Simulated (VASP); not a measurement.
# Nb (Fm-3m) in VASP: single point with PBEsol

Aim: the single point of Nb with PBEsol.

Program: VASP 6.6.1. These are calculated values, not measurements. Logs are shortened: lines on timing, memory, paths and dates and some standing lists are left out, and cuts for length are marked.

## Step 1: The cell of the first run

The structure is cubic, space group Fm-3m (No. 225). The conventional cell has a = 6.477 Å, b = 6.477 Å, c = 6.477 Å, α = 90.00°, β = 90.00°, γ = 90.00°. Within 3.7 Å of Nb (site symmetry -43m) lie 10 Nb at 2.80 to 3.24 Å. Nb (site symmetry m-3m) has 8 Nb at 2.80 Å within 3.7 Å.

This isn't the form of Nb at room conditions, which is bcc.

## Step 2: Single point, PBEsol

Contents of INCAR:

```
SYSTEM = Nb
  PREC = Accurate
  ENCUT = 500
  EDIFF = 1E-6
  ISMEAR = 1
  SIGMA = 0.1
  LREAL = .FALSE.
  LASPH = .TRUE.
  NELM = 120
  ALGO = Normal
  ISIF = 2
  LWAVE = .FALSE.
  LCHARG = .FALSE.
  GGA = PS
  NBANDS = 26
  GGA_COMPAT = .FALSE.
```

Contents of KPOINTS:

```
Automatic mesh
0
G
  6 6 6
  0 0 0
```

Contents of POSCAR:

```
Nb
1.0
    0.0000000000      3.2385060000      3.2385060000
    3.2385060000      0.0000000000      3.2385060000
    3.2385060000      3.2385060000      0.0000000000
Nb
3
Direct
    0.2500000000      0.2500000000      0.2500000000
    0.7500000000      0.7500000000      0.7500000000
    0.5000000000      0.5000000000      0.5000000000
```

Potentials or basis: VASP PAW PBE potentials, release 64 (Nb_sv).

The run is started by

```sh
> cat potpaw_PBE.64/Nb_sv/POTCAR > POTCAR
> mpirun -np 1 vasp_std > vasp.out
```

OUTCAR:

```text
SYSTEM = Nb
   PREC = Accurate
   ENCUT = 500
   EDIFF = 1E-6
   ISMEAR = 1
   LREAL = .FALSE.
   LASPH = .TRUE.
   NELM = 120
   ISIF = 2
   GGA = PS

 ion  position               nearest neighbor table
   1  0.250  0.250  0.250-   3 2.80   3 2.80   3 2.80   3 2.80
   2  0.750  0.750  0.750-   3 2.80   3 2.80   3 2.80   3 2.80
   3  0.500  0.500  0.500-   1 2.80   1 2.80   1 2.80   1 2.80   2 2.80   2 2.80   2 2.80   2 2.80

  LATTYP: Found a face centered cubic cell.
 ALAT       =     6.4770120000

  Lattice vectors:

 A1 = (   0.0000000000,   3.2385060000,   3.2385060000)
 A2 = (   3.2385060000,   0.0000000000,   3.2385060000)
 A3 = (   3.2385060000,   3.2385060000,   0.0000000000)

Analysis of symmetry for initial positions (statically):
=====================================================================
 Subroutine PRICEL returns:
 Original cell was already a primitive cell.

 Routine SETGRP: Setting up the symmetry group for a
 face centered cubic supercell.

 Subroutine GETGRP returns: Found 48 space group operations
 (whereof 48 operations were pure point group operations)
 out of a pool of 48 trial point group operations.

The static configuration has the point symmetry O_h .

Analysis of symmetry for dynamics (positions and initial velocities):
=====================================================================
 Subroutine PRICEL returns:
 Original cell was already a primitive cell.

 Routine SETGRP: Setting up the symmetry group for a
 face centered cubic supercell.

 Subroutine GETGRP returns: Found 48 space group operations
 (whereof 48 operations were pure point group operations)
 out of a pool of 48 trial point group operations.

The dynamic configuration has the point symmetry O_h .

 Subroutine INISYM returns: Found 48 space group operations
 (whereof 48 operations are pure point group operations),
 and found     1 'primitive' translations

----------------------------------------------------------------------------------------

                                     Primitive cell

  volume of cell :      67.9304

  direct lattice vectors                    reciprocal lattice vectors
     0.000000000  3.238506000  3.238506000    -0.154392180  0.154392180  0.154392180
     3.238506000  0.000000000  3.238506000     0.154392180 -0.154392180  0.154392180
     3.238506000  3.238506000  0.000000000     0.154392180  0.154392180 -0.154392180

  length of vectors
     4.579939107  4.579939107  4.579939107     0.267415099  0.267415099  0.267415099

  position of ions in fractional coordinates (direct lattice)
     0.250000000  0.250000000  0.250000000
     0.750000000  0.750000000  0.750000000
     0.500000000  0.500000000  0.500000000

  ion indices of the primitive-cell ions
   primitive index   ion index
                 1           1
                 2           2
                 3           3

----------------------------------------------------------------------------------------

 KPOINTS: Automatic mesh

Automatic generation of k-mesh.
 Grid dimensions read from file:
 generate k-points for:    6    6    6

 Generating k-lattice:

  Cartesian coordinates                     Fractional coordinates (reciprocal lattice)
    -0.025732030  0.025732030  0.025732030     0.166666667  0.000000000  0.000000000
     0.025732030 -0.025732030  0.025732030     0.000000000  0.166666667  0.000000000
     0.025732030  0.025732030 -0.025732030     0.000000000  0.000000000  0.166666667

  Length of vectors
     0.044569183  0.044569183  0.044569183

  Shift w.r.t. Gamma in fractional coordinates (k-lattice)
     0.000000000  0.000000000  0.000000000

 Subroutine IBZKPT returns following result:
 ===========================================

 Found     16 irreducible k-points:

 Following reciprocal coordinates:
            Coordinates               Weight
  0.000000  0.000000  0.000000      1.000000
  0.166667  0.000000  0.000000      8.000000
  0.333333  0.000000  0.000000      8.000000
  0.500000  0.000000  0.000000      4.000000
  0.166667  0.166667  0.000000      6.000000
  0.333333  0.166667  0.000000     24.000000
[... 8 lines left out ...]
 -0.333333  0.333333  0.166667     24.000000
 -0.333333  0.500000  0.166667     12.000000
   k-points           NKPTS =     16   k-points in BZ     NKDIM =     16   number of bands    NBANDS=     26
   number of dos      NEDOS =    301   number of ions     NIONS =      3
   total plane-waves  NPLWV =  46656
   dimension x,y,z NGX =    36 NGY =   36 NGZ =   36
   dimension x,y,z NGXF=    72 NGYF=   72 NGZF=   72
   ions per type =               3
   NGX,Y,Z   is equivalent  to a cutoff of  13.07, 13.07, 13.07 a.u.
   NGXF,Y,Z  is equivalent  to a cutoff of  26.14, 26.14, 26.14 a.u.
 SYSTEM =  Nb
   PREC   = accura    normal or accurate (medium, high low for compatibility)
   ISTART =      0    job   : 0-new  1-cont  2-samecut
   ICHARG =      2    charge: 1-file 2-atom 10-const
   ISPIN  =      1    spin polarized calculation?
   LNONCOLLINEAR =      F non collinear calculations
   LSORBIT =      F    spin-orbit coupling
   LASPH  =      T    aspherical Exc in radial PAW
   ENCUT  =  500.0 eV  36.75 Ry    6.06 a.u.   8.35  8.35  8.35*2*pi/ulx,y,z
   NELM   =    120;   NELMIN=  2; NELMDL= -5     # of ELM steps
   EDIFF  = 0.1E-05   stopping-criterion for ELM
   LREAL  =      F    real-space projection
   EDIFFG = 0.1E-04   stopping-criterion for IOM
   NSW    =      0    number of steps for IOM
   IBRION =     -1    ionic relax: 0-MD 1-quasi-New 2-CG
   NFREE  =      0    steps in history (QN), initial steepest desc. (CG)
   ISIF   =      2    stress and relaxation
   ISYM   =      2    0-nonsym 1-usesym 2-fastsym
   POTIM  = 0.5000    time-step for ionic-motion
   TEBEG  =    0.0;   TEEND  =   0.0 temperature during run
   PSTRESS=    0.0 pullay stress
   NELECT =      39.0000    total number of electrons
   NUPDOWN=      -1.0000    fix difference up-down
   EMIN   =  10.00;   EMAX   =-10.00  energy-range for DOS
   EFERMI =   0.00;   METHOD = LEGACY
   ISMEAR =     1;   SIGMA  =   0.10  broadening in eV -4-tet -1-fermi 0-gaus
   EFERMI_NEDOS =   21; number of points for ismear=-14 and -15
   IALGO  =     38    algorithm
   IMIX   =      4    mixing-type and parameters
     AMIX     =   0.40;   BMIX     =  1.00
     AMIX_MAG =   1.60;   BMIX_MAG =  1.00
  volume/ion in A,a.u.               =      22.64       152.81
  Fermi-wavevector in a.u.,A,eV,Ry     =   1.360635  2.571227 25.188844  1.851328
  Thomas-Fermi vector in A             =   2.487280
   LORBIT       =      0    0 simple, 1 ext, 2 COOP (PROOUT), +10 PAW based schemes
   GGA     = PS    functional components
   LHFCALC =     F    Hartree Fock is set to
   AEXX    =    0.0000 exact exchange contribution
   IVDW    =     0    specifies the selected vdW correction
   LEPSILON=     F    determine dielectric tensor
   LRPA    =     F    only Hartree local field effects (RPA)
 non-spin polarized calculation
 Methfessel and Paxton  Order N= 1 SIGMA  =   0.10
  energy-cutoff  :      500.00
  volume of cell :       67.93
 maximum number of plane-waves:      1759
 NGX is ok and might be reduce to    36
   NGX = 17   NGY = 17   NGZ = 17

 number of electron      38.9999997 magnetization

 Free energy of the ion-electron system (eV)
  ---------------------------------------------------
  ext. energy  EPLUGINS =         0.00000000
  ---------------------------------------------------
  free energy    TOTEN  =       -29.88744465 eV

  energy without entropy =      -29.88423678  energy(sigma->0) =      -29.88637536

 E-fermi :   8.2012     XC(G=0): -11.2765

 val. band max:        8.2004995086   @ k =  -0.3333   0.3333   0.1667
 cond. band min:       8.2483527877   @ k =  -0.3333   0.3333   0.0000
 fundamental gap:      0.0478532790
 Fermi energy:         8.2012102676

 k-point     1 :       0.0000    0.0000    0.0000
  band No.  band energies     occupation
      1     -46.5550      2.00000
      2     -46.4449      2.00000
      3     -45.6737      2.00000
      4     -22.6797      2.00000
      5     -22.6797      2.00000
      6     -22.6797      2.00000
[... 18 lines left out ...]
     25      11.9110      0.00000
     26      11.9983      0.00000

 k-point     2 :       0.1667    0.0000    0.0000
  band No.  band energies     occupation
      1     -46.5436      2.00000
      2     -46.4497      2.00000
      3     -45.6812      2.00000
      4     -22.7683      2.00000
      5     -22.7268      2.00000
      6     -22.7268      2.00000
[... 18 lines left out ...]
     25      11.7944      0.00000
     26      11.7987      0.00000

 k-point     3 :       0.3333    0.0000    0.0000
  band No.  band energies     occupation
      1     -46.5161      2.00000
      2     -46.4632      2.00000
      3     -45.6967      2.00000
      4     -22.7786      2.00000
      5     -22.7786      2.00000
      6     -22.7750      2.00000
[... 18 lines left out ...]
     25      11.6549      0.00000
     26      11.6599      0.00000

 k-point     4 :       0.5000    0.0000    0.0000
  band No.  band energies     occupation
      1     -46.4910      2.00000
      2     -46.4810      2.00000
      3     -45.7047      2.00000
      4     -22.7987      2.00000
      5     -22.7987      2.00000
      6     -22.7261      2.00000
[... 18 lines left out ...]
     25      11.5890      0.00000
     26      11.6455      0.00000

 k-point     5 :       0.1667    0.1667    0.0000
  band No.  band energies     occupation
      1     -46.5401      2.00000
      2     -46.4508      2.00000
      3     -45.6838      2.00000
      4     -22.8063      2.00000
      5     -22.8063      2.00000
      6     -22.6560      2.00000
[... 18 lines left out ...]
     25      11.3253      0.00000
     26      12.0403      0.00000

 k-point     6 :       0.3333    0.1667    0.0000
  band No.  band energies     occupation
      1     -46.5192      2.00000
      2     -46.4600      2.00000
      3     -45.6968      2.00000
      4     -22.8590      2.00000
      5     -22.8479      2.00000
      6     -22.7095      2.00000
[... 18 lines left out ...]
     25      11.1747      0.00000
     26      12.1073      0.00000

 k-point     7 :       0.5000    0.1667    0.0000
  band No.  band energies     occupation
      1     -46.4933      2.00000
      2     -46.4761      2.00000
      3     -45.7076      2.00000
      4     -22.8600      2.00000
      5     -22.8385      2.00000
      6     -22.7383      2.00000
[... 18 lines left out ...]
     25      11.3298      0.00000
     26      11.8615      0.00000

 k-point     8 :      -0.3333    0.1667    0.0000
  band No.  band energies     occupation
      1     -46.5011      2.00000
      2     -46.4708      2.00000
      3     -45.7048      2.00000
      4     -22.8489      2.00000
      5     -22.8070      2.00000
      6     -22.7543      2.00000
[... 18 lines left out ...]
     25      11.4838      0.00000
     26      11.7288      0.00000

 k-point     9 :      -0.1667    0.1667    0.0000
  band No.  band energies     occupation
      1     -46.5272      2.00000
      2     -46.4568      2.00000
      3     -45.6915      2.00000
      4     -22.8235      2.00000
      5     -22.7855      2.00000
      6     -22.7227      2.00000
[... 18 lines left out ...]
     25      11.5326      0.00000
     26      11.8155      0.00000

 k-point    10 :       0.3333    0.3333    0.0000
  band No.  band energies     occupation
      1     -46.5092      2.00000
      2     -46.4625      2.00000
      3     -45.7050      2.00000
      4     -22.9307      2.00000
      5     -22.9307      2.00000
      6     -22.7062      2.00000
[... 18 lines left out ...]
     25      10.3850      0.00000
     26      11.9586      0.00000

 k-point    11 :       0.5000    0.3333    0.0000
  band No.  band energies     occupation
      1     -46.4938      2.00000
      2     -46.4703      2.00000
      3     -45.7134      2.00000
      4     -22.9454      2.00000
      5     -22.9400      2.00000
      6     -22.7219      2.00000
[... 18 lines left out ...]
     25      10.5995      0.00000
     26      11.5643      0.00000

 k-point    12 :      -0.3333    0.3333    0.0000
  band No.  band energies     occupation
      1     -46.4833      2.00000
      2     -46.4808      2.00000
      3     -45.7133      2.00000
      4     -22.9047      2.00000
      5     -22.8953      2.00000
      6     -22.6716      2.00000
[... 18 lines left out ...]
     25      11.0809      0.00000
     26      11.1189      0.00000

 k-point    13 :       0.5000    0.5000    0.0000
  band No.  band energies     occupation
      1     -46.4930      2.00000
      2     -46.4684      2.00000
      3     -45.7163      2.00000
      4     -22.9798      2.00000
      5     -22.9798      2.00000
      6     -22.7353      2.00000
[... 18 lines left out ...]
     25      11.0486      0.00000
     26      11.2728      0.00000

 k-point    14 :       0.5000    0.3333    0.1667
  band No.  band energies     occupation
      1     -46.5006      2.00000
      2     -46.4686      2.00000
      3     -45.7077      2.00000
      4     -22.9277      2.00000
      5     -22.8347      2.00000
      6     -22.7424      2.00000
[... 18 lines left out ...]
     25      10.9379      0.00000
     26      11.8986      0.00000

 k-point    15 :      -0.3333    0.3333    0.1667
  band No.  band energies     occupation
      1     -46.4833      2.00000
      2     -46.4808      2.00000
      3     -45.7133      2.00000
      4     -22.9533      2.00000
      5     -22.7859      2.00000
      6     -22.7472      2.00000
[... 18 lines left out ...]
     25      11.3917      0.00000
     26      11.4268      0.00000

 k-point    16 :      -0.3333    0.5000    0.1667
  band No.  band energies     occupation
      1     -46.4869      2.00000
      2     -46.4746      2.00000
      3     -45.7162      2.00000
      4     -22.9902      2.00000
      5     -22.8674      2.00000
      6     -22.7219      2.00000
[... 18 lines left out ...]
     25      11.3582      0.00000
     26      11.4979      0.00000

------------------------ aborting loop because EDIFF is reached ----------------------------------------

  FORCE on cell =-STRESS in cart. coord.  units (eV):
  Direction    XX          YY          ZZ          XY          YZ          ZX
  --------------------------------------------------------------------------------------
  -------------------------------------------------------------------------------------
  Total       -4.8920429     -4.8920429     -4.8920429     -0.0000000      0.0000000     -0.0000000
  in kB     -115.3816445   -115.3816445   -115.3816445     -0.0000000      0.0000000     -0.0000000
  external PRESSURE =    -115.3816445 kB  Pullay stress =       0.0000000 kB

 VOLUME and BASIS-vectors are now :
 -----------------------------------------------------------------------------
  energy-cutoff  :      500.00
  volume of cell :       67.93
      direct lattice vectors                 reciprocal lattice vectors
     0.000000000  3.238506000  3.238506000    -0.154392180  0.154392180  0.154392180
     3.238506000  0.000000000  3.238506000     0.154392180 -0.154392180  0.154392180
     3.238506000  3.238506000  0.000000000     0.154392180  0.154392180 -0.154392180

 POSITION                                       TOTAL-FORCE (eV/Angst)
 -----------------------------------------------------------------------------------
      1.61925      1.61925      1.61925         0.000000      0.000000     -0.000000
      4.85776      4.85776      4.85776        -0.000000     -0.000000      0.000000
      3.23851      3.23851      3.23851         0.000000      0.000000      0.000000
 -----------------------------------------------------------------------------------
    total drift:                                0.000000      0.000000      0.000000

  FREE ENERGIE OF THE ION-ELECTRON SYSTEM (eV)
  ---------------------------------------------------
  free  energy   TOTEN  =       -29.8874446487 eV

  energy  without entropy=      -29.8842367847  energy(sigma->0) =      -29.88637536
```

Wall time 23 s (1 thread of Intel Xeon 8259CL, shared host); peak memory 0.2 GiB.

Results:

```
Free energy            : -29.8874 eV
Pressure               : -11.5 GPa
Band gap on the k mesh : zero (an odd number of electrons rules out a gap without spin polarisation)
```

Levels at points of the mesh, in eV from the Fermi level:
```csv
k point,band 15,band 16,band 17,band 18,band 19,band 20,band 21,band 22,band 23,band 24
"(0.00, 0.00, 0.00)",-2.81,-1.19,-1.19,-1.19,-0.45,-0.45,-0.45,3.27,3.27,3.28
"(0.50, 0.00, 0.00)",-1.63,-1.63,-1.36,-1.28,-1.28,-0.14,-0.14,0.84,0.84,1.15
"(0.50, 0.50, 0.00)",-2.42,-1.26,-1.23,-1.15,-1.15,0.93,0.93,0.96,2.53,2.85
```

Caveat: the cell stands under tension; the PAW data sets were made with another functional, which shifts forces and pressure a little.

The gap in the log of VASP goes by the Fermi energy; the results here count the filled bands.